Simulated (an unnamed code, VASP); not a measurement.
# Two plane-wave programs on BaZrO3

```
Ba Zr O
1.0
     4.10568    0.00000    0.00000
     0.00000    4.10568    0.00000
     0.00000    0.00000    4.10568
Ba Zr O
1 1 3
Direct
  0.00000 0.00000 0.00000
  0.50000 0.50000 0.50000
  0.00000 0.50000 0.50000
  0.50000 0.00000 0.50000
  0.50000 0.50000 0.00000
```

Change from the starting cell: hydrostatic strain -2.4%.

Alike in both runs: task single point; functional r2SCAN; k mesh 6 × 6 × 6; no spin polarisation.

|  | VASP | unnamed code |
| --- | --- | --- |
| version | VASP 6.6.1 | unnamed code |
| potentials or method | VASP PAW PBE potentials, release 64 (Ba_sv, Zr_sv, O) | plane waves, PAW |
| plane-wave cutoff (eV) | 520 | 500 |
| occupations | gaussian, width 0.01 eV | fixed |
| valence electrons in the cell | 40 | 40 |

|  | VASP | unnamed code | unnamed code less VASP |
| --- | --- | --- | --- |
| gap on the k mesh at the Fermi level (eV) | 3.85 | 3.91 | +0.065 |
| pressure (GPa) | 15.1 | 13.7 | -1.40 |

VASP's potentials were made for PBE, not for r2SCAN.

Neither program's run includes spin-orbit coupling.

Run times:

|  | VASP | unnamed code |
| --- | --- | --- |
| wall time | not given | 1.4 s |
| run on | 1 core | 4 threads |
| processor | Intel Xeon Platinum 8488C (Sapphire Rapids) | Intel Xeon Platinum 8488C (Sapphire Rapids) |
| launch command | `mpirun -np 1 vasp_std > vasp.out` | `dft run input.yaml --threads 4 --pin off --max-ram 4608MiB --backend cpu --events-out ev --progress --plain --runs-dir out` |

Each run was timed once on a shared host, so it is rough. A run may also have computed things that aren't shown. The unnamed code was a development build.
